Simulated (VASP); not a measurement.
# AlBP2: G0W0 quasiparticle levels with r2SCAN

The system is AlBP2.

```xyz
4
Lattice="1.7647 1.0188 5.9504 -1.7647 1.0188 5.9504 0.0000 -2.0377 5.9504" Properties=species:S:1:pos:R:3 pbc="T T T"
B     1.7647    1.0188    5.9136
Al    0.0000    0.0000    8.9029
P     0.0000    0.0000    6.5326
P     0.0000    0.0000   15.8410
```

```json
{
 "Program": "VASP 6.6.1",
 "Task": "G0W0 quasiparticle levels",
 "Functional": "r2SCAN",
 "Potentials or basis": "VASP PAW PBE potentials, release 64 (B_GW, Al_GW, P_GW)",
 "Cutoff": "500 eV",
 "k mesh": "4 × 4 × 4",
 "Occupations": "gaussian, width 0.01 eV",
 "Spin": "no spin polarisation",
 "Dipole correction": "no",
 "GW scheme": "G0W0",
 "GW iterations": "1",
 "Cutoff of the response function": "140",
 "Frequency points": "96",
 "Empty bands": "241",
 "Further INCAR settings": "ALGO = EVGW0; EDIFF = 1e-08; NBANDS = 249"
}
```

| Property | Result |
| --- | --- |
| Quasiparticle gap | 1.54 eV |
| Least direct quasiparticle gap | 2.47 eV |
| Band gap of the starting levels on the mesh | 1.03 eV |
| Least direct gap of the starting levels on the mesh | 1.80 eV |

It took 18 min on 1 thread of Intel(R) Xeon(R) Platinum 8559C (Emerald Rapids), with other jobs on the host, peak memory 1 GiB.

Caveat: the k points lie up to 0.52 Å⁻¹ apart; bands, screening cutoff and mesh are small and nothing is extrapolated, so the quasiparticle values aren't converged.
